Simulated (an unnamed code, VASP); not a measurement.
# Two plane-wave programs on NbAg4

INCAR

```
SYSTEM = NbAg4
ALGO = Normal
EDIFF = 1E-7
EDIFFG = -0.04
ENCUT = 600
GGA = PE
IBRION = 2
ISIF = 3
ISMEAR = 0
LASPH = .True.
LCHARG = .False.
LREAL = .False.
LWAVE = .False.
NELM = 80
NSW = 90
PREC = Accurate
SIGMA = 0.1
```

File KPOINTS:

```
k-points
0
Gamma
  4 4 4
  0 0 0
```

File POSCAR:

```
NbAg4
1.0
   -2.9230404900      2.9230404900      2.9230404900
    2.9230404900     -2.9230404900      2.9230404900
    2.9230404900      2.9230404900     -2.9230404900
Nb Ag
1 4
Direct
    0.0000000000      0.0000000000      0.0000000000
    0.0000000000      0.0000000000      0.5000000000
    0.0000000000      0.5000000000      0.0000000000
    0.5000000000      0.0000000000      0.0000000000
    0.5000000000      0.5000000000      0.5000000000
```

Input for the unnamed code:

```yaml
crystal:
  lattice:
    - [-2.92304049, 2.92304049, 2.92304049]
    - [2.92304049, -2.92304049, 2.92304049]
    - [2.92304049, 2.92304049, -2.92304049]
  atoms:
    - { symbol: Nb, position: [0.0, 0.0, 0.0] }
    - { symbol: Ag, position: [0.0, 0.0, 0.5] }
    - { symbol: Ag, position: [0.0, 0.5, 0.0] }
    - { symbol: Ag, position: [0.5, 0.0, 0.0] }
    - { symbol: Ag, position: [0.5, 0.5, 0.5] }
basis:
  ecutwfc: 420
kpoints:
  mp_grid: { grid: [4, 4, 4] }
hamiltonian:
  xc: pbe
scf:
  occupations: { method: gaussian, width: 0.1 }
  lower_state_search: "off"
output:
  forces: true
  stress: true
  eigenvalues: true
relax:
  adjacent_minimum: "off"
  f_tol: 0.04
  max_steps: 70
  cell: { stress_tol: 0.4 }
```

Change from the starting cell: species swapped into the CrGa4 type (Im-3m, No. 229).

Alike in both runs: task relaxation of cell and atoms; functional PBE; k mesh 4 × 4 × 4; occupations gaussian, width 0.1 eV; no spin polarisation.

|  | VASP | unnamed code |
| --- | --- | --- |
| version | VASP 6.6.1 | unnamed code |
| potentials or method | VASP PAW PBE potentials, release 64 (Nb_sv, Ag), cutoff 600 eV | scalar-relativistic, plane waves, PAW |
| valence electrons in the cell | 57 | 89 |

```tsv
	VASP	unnamed code	unnamed code less VASP
gap on the k mesh at the Fermi level, each at its own relaxed structure (eV)	none	none	-
relaxed volume (Å³/atom)	23.76	23.79	+0.025
relaxed cell length with the largest relative difference (Å)	5.364	5.366	+0.0019
```

A gap of «none» marks a metal or a gap that the smearing closes. VASP's potentials hold 57 valence electrons a cell and the unnamed code's 89, so a difference there can come from the potentials and not from the codes.

The k mesh is coarse, so the values compare programs but aren't converged. Noted on VASP's run: the volume moved by over 15 %.

Cost of the runs:

- unnamed code: 12 s of wall time on 1 thread of an Arm Neoverse V2, started by `dft run input.yaml --threads 1 --pin off --max-ram 2560MiB --backend cpu --events-out ev --progress --plain --runs-dir out`.

Each run was timed once on a shared host, so it is rough. The unnamed code's time covers its whole relaxation, of 5 steps. The unnamed code was a development build. These times show the scale of the cost.
